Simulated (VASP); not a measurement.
# Mn (Im-3m) in VASP: single point with PBE

Aim: the single point of Mn with PBE.

All numbers are computed with VASP 6.6.1; they aren't measurements. Logs are shortened: lines on timing, memory, paths and dates and some standing lists are left out, and cuts for length are marked.

**1. The cell of the first run**

It takes space group Im-3m (No. 229, cubic). Conventional cell: a = 3.097 Å, b = 3.097 Å, c = 3.097 Å, α = 90.00°, β = 90.00°, γ = 90.00°. Mn (site symmetry m-3m) has 14 Mn at 2.68 to 3.10 Å within 3.5 Å.

**2. Single point, PBE**

The input, INCAR:

```
PREC = Accurate ; ENCUT = 500
EDIFF = 1E-6 ; ISMEAR = -1
SIGMA = 0.1 ; LREAL = F
LASPH = T ; NELM = 120
ALGO = Normal ; ISIF = 2
LWAVE = F ; LCHARG = T
GGA = PE ; LELF = T
LVHAR = T ; NBANDS = 12
GGA_COMPAT = F
```

The input, KPOINTS:

```
regular mesh
0
Gamma
  15 15 15
```

The input, POSCAR:

```
Mn
1.0
   -1.5485800000      1.5485800000      1.5485800000
    1.5485800000     -1.5485800000      1.5485800000
    1.5485800000      1.5485800000     -1.5485800000
Mn
1
Direct
    0.0000000000      0.0000000000      0.0000000000
```

Potentials or basis: VASP PAW PBE potentials, release 64 (Mn_pv).

Launch:

```
> cat potpaw_PBE.64/Mn_pv/POTCAR > POTCAR
> mpirun -np 1 vasp_std > vasp.out
```

OUTCAR:

```text
PREC = Accurate
   ENCUT = 500
   EDIFF = 1E-6
   ISMEAR = -1
   LREAL = F
   LASPH = T
   NELM = 120
   ISIF = 2
   GGA = PE

 ion  position               nearest neighbor table
   1  0.000  0.000  0.000-

  LATTYP: Found a body centered cubic cell.
 ALAT       =     3.0971600000

  Lattice vectors:

 A1 = (  -1.5485800000,   1.5485800000,   1.5485800000)
 A2 = (   1.5485800000,  -1.5485800000,   1.5485800000)
 A3 = (   1.5485800000,   1.5485800000,  -1.5485800000)

Analysis of symmetry for initial positions (statically):
=====================================================================
 Subroutine PRICEL returns:
 Original cell was already a primitive cell.

 Routine SETGRP: Setting up the symmetry group for a
 body centered cubic supercell.

 Subroutine GETGRP returns: Found 48 space group operations
 (whereof 48 operations were pure point group operations)
 out of a pool of 48 trial point group operations.

The static configuration has the point symmetry O_h .

Analysis of symmetry for dynamics (positions and initial velocities):
=====================================================================
 Subroutine PRICEL returns:
 Original cell was already a primitive cell.

 Routine SETGRP: Setting up the symmetry group for a
 body centered cubic supercell.

 Subroutine GETGRP returns: Found 48 space group operations
 (whereof 48 operations were pure point group operations)
 out of a pool of 48 trial point group operations.

The dynamic configuration has the point symmetry O_h .

 Subroutine INISYM returns: Found 48 space group operations
 (whereof 48 operations are pure point group operations),
 and found     1 'primitive' translations

----------------------------------------------------------------------------------------

                                     Primitive cell

  volume of cell :      14.8546

  direct lattice vectors                    reciprocal lattice vectors
    -1.548580000  1.548580000  1.548580000     0.000000000  0.322876442  0.322876442
     1.548580000 -1.548580000  1.548580000     0.322876442  0.000000000  0.322876442
     1.548580000  1.548580000 -1.548580000     0.322876442  0.322876442  0.000000000

  length of vectors
     2.682219240  2.682219240  2.682219240     0.456616243  0.456616243  0.456616243

  position of ions in fractional coordinates (direct lattice)
     0.000000000  0.000000000  0.000000000

  ion indices of the primitive-cell ions
   primitive index   ion index
                 1           1

----------------------------------------------------------------------------------------

 KPOINTS: regular mesh

Automatic generation of k-mesh.
 Grid dimensions read from file:
 generate k-points for:   15   15   15

 Generating k-lattice:

  Cartesian coordinates                     Fractional coordinates (reciprocal lattice)
     0.000000000  0.021525096  0.021525096     0.066666667  0.000000000  0.000000000
     0.021525096  0.000000000  0.021525096     0.000000000  0.066666667  0.000000000
     0.021525096  0.021525096  0.000000000     0.000000000  0.000000000  0.066666667

  Length of vectors
     0.030441083  0.030441083  0.030441083

  Shift w.r.t. Gamma in fractional coordinates (k-lattice)
     0.000000000  0.000000000  0.000000000

 Subroutine IBZKPT returns following result:
 ===========================================

 Found    120 irreducible k-points:

 Following reciprocal coordinates:
            Coordinates               Weight
  0.000000  0.000000  0.000000      1.000000
  0.066667  0.000000  0.000000     12.000000
  0.133333  0.000000  0.000000     12.000000
  0.200000  0.000000  0.000000     12.000000
  0.266667  0.000000  0.000000     12.000000
  0.333333  0.000000  0.000000     12.000000
[... 16 lines left out ...]
  0.333333  0.200000  0.000000     48.000000
  0.400000  0.200000  0.000000     24.000000
 [... further k-points ...]
   k-points           NKPTS =    120   k-points in BZ     NKDIM =    120   number of bands    NBANDS=     12
   number of dos      NEDOS =    301   number of ions     NIONS =      1
   total plane-waves  NPLWV =   8000
   dimension x,y,z NGX =    20 NGY =   20 NGZ =   20
   dimension x,y,z NGXF=    40 NGYF=   40 NGZF=   40
   ions per type =               1
   NGX,Y,Z   is equivalent  to a cutoff of  12.40, 12.40, 12.40 a.u.
   NGXF,Y,Z  is equivalent  to a cutoff of  24.79, 24.79, 24.79 a.u.
 SYSTEM =  unknown system
   PREC   = accura    normal or accurate (medium, high low for compatibility)
   ISTART =      0    job   : 0-new  1-cont  2-samecut
   ICHARG =      2    charge: 1-file 2-atom 10-const
   ISPIN  =      1    spin polarized calculation?
   LNONCOLLINEAR =      F non collinear calculations
   LSORBIT =      F    spin-orbit coupling
   LASPH  =      T    aspherical Exc in radial PAW
   ENCUT  =  500.0 eV  36.75 Ry    6.06 a.u.   4.89  4.89  4.89*2*pi/ulx,y,z
   NELM   =    120;   NELMIN=  2; NELMDL= -5     # of ELM steps
   EDIFF  = 0.1E-05   stopping-criterion for ELM
   LREAL  =      F    real-space projection
[... 7 lines left out ...]
   TEBEG  =    0.0;   TEEND  =   0.0 temperature during run
   PSTRESS=    0.0 pullay stress
   NELECT =      13.0000    total number of electrons
   NUPDOWN=      -1.0000    fix difference up-down
   EMIN   =  10.00;   EMAX   =-10.00  energy-range for DOS
   EFERMI =   0.00;   METHOD = LEGACY
   ISMEAR =    -1;   SIGMA  =   0.10  broadening in eV -4-tet -1-fermi 0-gaus
   EFERMI_NEDOS =   21; number of points for ismear=-14 and -15
   IALGO  =     38    algorithm
   IMIX   =      4    mixing-type and parameters
     AMIX     =   0.40;   BMIX     =  1.00
     AMIX_MAG =   1.60;   BMIX_MAG =  1.00
  volume/ion in A,a.u.               =      14.85       100.24
  Fermi-wavevector in a.u.,A,eV,Ry     =   1.565918  2.959156 33.362828  2.452099
  Thomas-Fermi vector in A             =   2.668323
   LORBIT       =      0    0 simple, 1 ext, 2 COOP (PROOUT), +10 PAW based schemes
   GGA     = PE    functional components
   LHFCALC =     F    Hartree Fock is set to
   AEXX    =    0.0000 exact exchange contribution
   IVDW    =     0    specifies the selected vdW correction
   LEPSILON=     F    determine dielectric tensor
   LRPA    =     F    only Hartree local field effects (RPA)
 non-spin polarized calculation
  energy-cutoff  :      500.00
  volume of cell :       14.85
 maximum number of plane-waves:       394
   NGX =  9   NGY =  9   NGZ =  9

 number of electron      13.0000004 magnetization

 Free energy of the ion-electron system (eV)
  ---------------------------------------------------
  ext. energy  EPLUGINS =         0.00000000
  ---------------------------------------------------
  free energy    TOTEN  =        -8.15327057 eV

  energy without entropy =       -8.04188575  energy(sigma->0) =       -8.09757816

 E-fermi :   6.7391     XC(G=0): -12.1724

 val. band max:        6.7296241993   @ k =  -0.2667   0.2667   0.2000
 cond. band min:       6.7415406051   @ k =  -0.4000  -0.4667   0.1333
 fundamental gap:      0.0119164058
 Fermi energy:         6.7390738499

 k-point     1 :       0.0000    0.0000    0.0000
  band No.  band energies     occupation
      1     -41.2466      2.00000
      2     -41.2466      2.00000
      3     -41.2466      2.00000
      4      -0.2958      2.00000
      5       5.7311      1.99992
      6       5.7311      1.99992
      7       5.7311      1.99992
      8       6.9819      0.16205
      9       6.9819      0.16205
     10      27.8049      0.00000
     11      27.8049      0.00000
     12      27.8049      0.00000

 k-point     2 :       0.0667    0.0000    0.0000
  band No.  band energies     occupation
      1     -41.2578      2.00000
      2     -41.2504      2.00000
      3     -41.2466      2.00000
      4      -0.1427      2.00000
      5       5.6890      1.99994
      6       5.7259      1.99992
      7       5.8111      1.99981
      8       6.9388      0.23896
      9       6.9851      0.15737
     10      26.9157      0.00000
     11      27.6146      0.00000
     12      27.7369      0.00000

 k-point     3 :       0.1333    0.0000    0.0000
  band No.  band energies     occupation
      1     -41.2892      2.00000
      2     -41.2611      2.00000
      3     -41.2464      2.00000
      4       0.3060      2.00000
      5       5.5714      1.99998
      6       5.6950      1.99994
      7       6.0432      1.99810
      8       6.8453      0.51364
      9       6.9959      0.14246
     10      24.8054      0.00000
     11      26.8593      0.00000
     12      27.5717      0.00000
[... 286 lines left out ...]
 k-point    23 :       0.3333    0.2000    0.0000
  band No.  band energies     occupation
      1     -41.4653      2.00000
      2     -41.3586      2.00000
      3     -41.2709      2.00000
      4       3.9716      2.00000
      5       4.8785      2.00000
      6       5.4628      1.99999
      7       6.8993      0.33526
      8       7.2623      0.01063
      9       9.6699      0.00000
     10      14.2928      0.00000
     11      17.6610      0.00000
     12      23.0483      0.00000

 k-point    24 :       0.4000    0.2000    0.0000
  band No.  band energies     occupation
      1     -41.4694      2.00000
      2     -41.3659      2.00000
      3     -41.2713      2.00000
      4       4.0124      2.00000
      5       4.8713      2.00000
      6       5.5730      1.99998
      7       6.9309      0.25610
      8       7.2971      0.00752
      9      10.3625      0.00000
     10      13.2126      0.00000
     11      17.4895      0.00000
     12      22.8884      0.00000

 [... further k-points ...]

------------------------ aborting loop because EDIFF is reached ----------------------------------------

  FORCE on cell =-STRESS in cart. coord.  units (eV):
  Direction    XX          YY          ZZ          XY          YZ          ZX
  --------------------------------------------------------------------------------------
  -------------------------------------------------------------------------------------
  Total       -3.9149062     -3.9149062     -3.9149062     -0.0000000     -0.0000000      0.0000000
  in kB     -422.2513149   -422.2513149   -422.2513149     -0.0000000     -0.0000000      0.0000000
  external PRESSURE =    -422.2513149 kB  Pullay stress =       0.0000000 kB

 VOLUME and BASIS-vectors are now :
 -----------------------------------------------------------------------------
  energy-cutoff  :      500.00
  volume of cell :       14.85
      direct lattice vectors                 reciprocal lattice vectors
    -1.548580000  1.548580000  1.548580000     0.000000000  0.322876442  0.322876442
     1.548580000 -1.548580000  1.548580000     0.322876442  0.000000000  0.322876442
     1.548580000  1.548580000 -1.548580000     0.322876442  0.322876442  0.000000000

 POSITION                                       TOTAL-FORCE (eV/Angst)
 -----------------------------------------------------------------------------------
      0.00000      0.00000      0.00000         0.000000      0.000000      0.000000
 -----------------------------------------------------------------------------------
    total drift:                                0.000000     -0.000000      0.000000

  FREE ENERGIE OF THE ION-ELECTRON SYSTEM (eV)
  ---------------------------------------------------
  free  energy   TOTEN  =        -8.1532705655 eV

  energy  without entropy=       -8.0418857486  energy(sigma->0) =       -8.09757816
```

Run time: 17 s. Hardware: 1 thread of AMD EPYC 7R43 (Zen 3), shared host; peak memory 0.1 GiB.

Results:

```yaml
Free_energy: -8.1533 eV
Pressure: -42.2 GPa
```

Levels at points of the mesh, in eV from the Fermi level:
| k point | band 2 | band 3 | band 4 | band 5 | band 6 | band 7 | band 8 | band 9 | band 10 | band 11 |
| --- | --- | --- | --- | --- | --- | --- | --- | --- | --- | --- |
| (0.00, 0.00, 0.00) | -47.99 | -47.99 | -7.03 | -1.01 | -1.01 | -1.01 | 0.24 | 0.24 | 21.07 | 21.07 |

Caveat: the run has no spin polarisation. Spin polarisation is off, so any magnetic state and its effect on volume and gap are missing.
